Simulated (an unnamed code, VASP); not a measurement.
## MgO in VASP and in the unnamed code

File POSCAR:

```
MgO
1.0
    0.0000000000      2.0683823780      2.2752206158
    2.0683823780      0.0000000000      2.2752206158
    2.0683823780      2.0683823780      0.0000000000
Mg O
1 1
Direct
    0.0000000000      0.0000000000      0.0000000000
    0.5000000000      0.5000000000      0.5000000000
```

The input INCAR.step1:

```
PREC     = Accurate       # precision mode
ENCUT    = 920            # plane-wave cutoff, eV
ISMEAR   = 0              # smearing method
SIGMA    = 0.05           # smearing width, eV
LREAL    = F              # projectors in reciprocal space
LASPH    = T              # aspherical terms in the spheres
NELM     = 120            # most SCF steps
NBANDS   = 15             # bands
GGA      = PE             # functional
ALGO     = Normal         # electronic algorithm
EDIFF    = 1E-5           # SCF threshold, eV
LWAVE    = T              # write WAVECAR
LCHARG   = F              # write CHGCAR
GGA_COMPAT= F
```

Contents of INCAR.step2:

```
PREC     = Accurate       # precision mode
ENCUT    = 920            # plane-wave cutoff, eV
EDIFF    = 1E-6           # SCF threshold, eV
ISMEAR   = 0              # smearing method
SIGMA    = 0.05           # smearing width, eV
LREAL    = F              # projectors in reciprocal space
LASPH    = T              # aspherical terms in the spheres
NELM     = 120            # most SCF steps
ALGO     = Normal         # electronic algorithm
ISIF     = 2              # what is computed and relaxed
LWAVE    = F              # write WAVECAR
LCHARG   = T              # write CHGCAR
METAGGA  = R2SCAN         # meta-GGA
LMIXTAU  = T            
LELF     = T              # ELF
LVHAR    = T            
NBANDS   = 15             # bands
ISTART   = 1            
GGA_COMPAT= F
```

KPOINTS

```
regular mesh
0
Gamma
  10 10 10
```

Input for the unnamed code:

```yaml
crystal:
  lattice:
    - [0.0, 2.068382378, 2.2752206158]
    - [2.068382378, 0.0, 2.2752206158]
    - [2.068382378, 2.068382378, 0.0]
  atoms:
    - { symbol: Mg, position: [0.0, 0.0, 0.0] }
    - { symbol: O, position: [0.5, 0.5, 0.5] }
basis:
  ecutwfc: 500
kpoints:
  mp_grid: { grid: [10, 10, 10] }
hamiltonian:
  xc: r2scan
scf:
  occupations: { method: gaussian, width: 0.05 }
output:
  forces: true
  stress: true
  eigenvalues: true
```

Alike in both runs: task single point; functional r2SCAN; k mesh 10 × 10 × 10; occupations gaussian, width 0.05 eV; no spin polarisation.

|  | VASP | unnamed code |
| --- | --- | --- |
| version | VASP 6.6.1 | unnamed code |
| potentials or method | VASP PAW PBE potentials, release 64 (Mg_sv, O) | scalar-relativistic, plane waves, PAW |
| plane-wave cutoff (eV) | 920 | 500 |
| valence electrons in the cell | 16 | 16 |

The unnamed code gave:

| Property | Result |
| --- | --- |
| gap on the k mesh at the Fermi level (eV) | 5.07 |
| least direct gap on the mesh (eV) | 5.07 |
| pressure (GPa) | -4.5 |
| traceless stress, the component that is largest in VASP (GPa) | -8.96 |

Task: What did VASP give for the same quantities?

Result: gap on the k mesh at the Fermi level (eV): 5.09; least direct gap on the mesh (eV): 5.09; pressure (GPa): -3.9; traceless stress, the component that is largest in VASP (GPa): -9.23.

VASP's potentials were made for PBE, not for r2SCAN.

Run times:

- unnamed code: 7.8 s of wall time on 1 thread of an Intel Xeon at 2.5 GHz (Skylake/Cascade Lake), started by `dft run input.yaml --threads 1 --pin off --max-ram 2560MiB --backend cpu --events-out ev --progress --plain --runs-dir out`.

Each time is that of a single run on a shared host, so it is rough. A run may also have computed things that aren't shown. The unnamed code was a development build.
